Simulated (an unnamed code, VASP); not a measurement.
# Te2Os in VASP and in the unnamed code

File INCAR:

```
PREC = Accurate ; ENCUT = 520
EDIFF = 1E-6 ; ISMEAR = 0
SIGMA = 0.1 ; LREAL = False
LASPH = True ; NELM = 120
ALGO = Normal ; ISIF = 2
LWAVE = False ; LCHARG = False
LDIPOL = True ; IDIPOL = 3
DIPOL = 0.5 0.5 0.500 ; GGA = PE
NBANDS = 17 ; GGA_COMPAT = False
NELMDL = -8
```

File KPOINTS:

```
Automatic mesh
0
Gamma
  6 6 1
```

Contents of POSCAR:

```
Te2Os
1.0
    3.1247563000      0.0000000000      0.0000000000
    0.0000000000      3.1247563000      0.0000000000
    0.0000000000      0.0000000000     20.0000000000
Te Os
2 1
Direct
    0.0000000000      0.0000000000      0.6349858800
    0.0000000000      0.0000000000      0.3650141200
    0.0000000000      0.0000000000      0.5000000000
```

Input for the unnamed code:

```yaml
crystal:
  lattice:
    - [3.1247563, 0.0, 0.0]
    - [0.0, 3.1247563, 0.0]
    - [0.0, 0.0, 20.0]
  atoms:
    - { symbol: Te, position: [0.0, 0.0, 0.63498588] }
    - { symbol: Te, position: [0.0, 0.0, 0.36501412] }
    - { symbol: Os, position: [0.0, 0.0, 0.5] }
  periodic: [true, true, false]
basis:
  ecutwfc: 420
kpoints:
  mp_grid: { grid: [6, 6, 1] }
hamiltonian:
  xc: pbe
scf:
  occupations: { method: gaussian, width: 0.1 }
  lower_state_search: "off"
output:
  forces: true
  stress: true
  eigenvalues: true
```

Alike in both runs: task single point; functional PBE; k mesh 6 × 6 × 1; occupations gaussian, width 0.1 eV; no spin polarisation.

|  | VASP | unnamed code |
| --- | --- | --- |
| version | VASP 6.6.1 | unnamed code |
| potentials or method | VASP PAW PBE potentials, release 64 (Te, Os) | scalar-relativistic, plane waves, PAW |
| plane-wave cutoff (eV) | 520 | 420 |
| valence electrons in the cell | 20 | 48 |

|  | VASP | unnamed code | unnamed code less VASP |
| --- | --- | --- | --- |
| gap on the k mesh at the Fermi level (eV) | none | none | - |
| rms of the force components (eV/Å) | 0.569 | 0.559 | -0.0096 |

Atom by atom the forces differ by 0.010 eV/Å (rms over components). A gap of «none» marks a metal or a gap that the smearing closes. VASP's potentials hold 20 valence electrons a cell and the unnamed code's 48, so a difference there can come from the potentials and not from the codes. The unnamed code's warnings: slab cell height set.

Neither program's run includes spin-orbit coupling.

Time and hardware:

|  | VASP | unnamed code |
| --- | --- | --- |
| wall time | not given | 19 s |
| run on | 1 core | 1 thread |
| processor | Intel Xeon Platinum 8259CL (Skylake/Cascade Lake) | Intel Xeon at 2.5 GHz (Skylake/Cascade Lake) |
| launch command | `mpirun -np 1 vasp_std > vasp.out` | `dft run input.yaml --threads 1 --pin off --max-ram 2560MiB --backend cpu --events-out ev --progress --plain --runs-dir out` |

Each time is that of a single run on a host shared with other jobs, which can slow it. A time includes anything else that the run computed. The unnamed code was a development build. These times show the scale of the cost.
